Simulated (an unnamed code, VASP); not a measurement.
NaTlTe2 in VASP and in the unnamed code

```
CELL_PARAMETERS angstrom
4.53998 0.00000 0.00000
0.00000 4.53998 0.00000
0.00000 0.00000 7.27141
ATOMIC_POSITIONS crystal
Na 0.00000 0.00000 0.00000
Te 0.00000 0.50000 0.26857
Te 0.50000 0.00000 0.73143
Tl 0.50000 0.50000 0.50000
```

Alike in both runs: task single point; functional r2SCAN; k mesh 4 × 4 × 4; occupations fermi-dirac, width 0.02 eV; no spin polarisation.

```csv
,VASP,unnamed code
version,VASP 6.6.1,unnamed code
potentials or method,"VASP PAW PBE potentials, release 64 (Na_pv, Te, Tl_d)","plane waves, PAW"
plane-wave cutoff (eV),520,500
valence electrons in the cell,32,54
```

|  | VASP | unnamed code | unnamed code less VASP |
| --- | --- | --- | --- |
| pressure (GPa) | 1.9 | 2.0 | +0.03 |
| rms of the force components (eV/Å) | 0.103 | 0.099 | -0.0043 |

VASP's potentials were made for PBE, not for r2SCAN. VASP's potentials hold 32 valence electrons a cell and the unnamed code's 54, so a difference there can come from the potentials and not from the codes.

Spin-orbit coupling is off throughout.

How long it took:

|  | VASP | unnamed code |
| --- | --- | --- |
| wall time | not given | 6.8 s |
| run on | 1 core | 2 threads |
| processor | virtual AMD Turin | Arm Neoverse V2 |
| launch command | `mpirun -np 1 vasp_std > vasp.out` | `dft run input.yaml --threads 2 --pin off --max-ram 2764MiB --backend cpu --events-out ev --progress --plain --runs-dir out` |

Each run was timed once on a host shared with other jobs, which can slow it. A time includes anything else that the run computed. The unnamed code was a development build.
